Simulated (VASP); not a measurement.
Write the native input for VASP 6.6.1 that does the following.

```yaml
Task: single point
Functional: PBE
Potentials_or_basis: VASP PAW PBE potentials, release 64 (Ta_pv, F)
Cutoff: 600 eV
k_mesh: 4 × 4 × 4
Occupations: gaussian, width 0.1 eV
Spin: no spin polarisation
Dipole_correction: no
Further_INCAR_settings: ALGO = Normal; EDIFF = 1e-06; NBANDS = 28
```

The structure of TaF4 lies in POSCAR:

```
TaF4
1.0
    0.0000000000      3.3179984600      3.3179984600
    3.3179984600      0.0000000000      3.3179984600
    3.3179984600      3.3179984600      0.0000000000
Ta F
1 4
Direct
    0.5000000000      0.5000000000      0.5000000000
    0.8978501100      0.8978501100      0.8978501100
    0.8978501100      0.8978501100      0.3064496700
    0.8978501100      0.3064496700      0.8978501100
    0.3064496700      0.8978501100      0.8978501100
```

The cell was generated, and may not be a known phase.

One way to write it, as run:

INCAR

```
SYSTEM = TaF4
  ALGO = Normal
  EDIFF = 1E-6
  ENCUT = 600
  GGA = PE
  GGA_COMPAT = .False.
  ISIF = 2
  ISMEAR = 0
  LASPH = .True.
  LCHARG = .False.
  LREAL = .False.
  LWAVE = .False.
  NBANDS = 28
  NELM = 120
  PREC = Accurate
  SIGMA = 0.1
```

KPOINTS

```
k-points
0
Gamma
  4 4 4
  0 0 0
```

Potentials or basis: VASP PAW PBE potentials, release 64 (Ta_pv, F).

The run is started by

```bash
$ cat potpaw_PBE.64/Ta_pv/POTCAR potpaw_PBE.64/F/POTCAR > POTCAR
$ mpirun -np 1 vasp_std > vasp.out
```

It gave:

```
Pressure               : -4.0 GPa
Largest force          : 7.625 eV/Å
Band gap on the k mesh : zero (an odd number of electrons rules out a gap without spin polarisation)
```

Caveat: the k points lie up to 0.41 Å⁻¹ apart, too coarse for converged energies and pressures of a metal; spin-orbit coupling is left out, which moves the levels of the heavy elements; an odd number of electrons without spin polarisation forces a metal; a magnetic or distorted state may lie lower.

It took 66 s on 1 thread of Intel Xeon 8481C, on a shared host, peak memory 0.24 GiB.
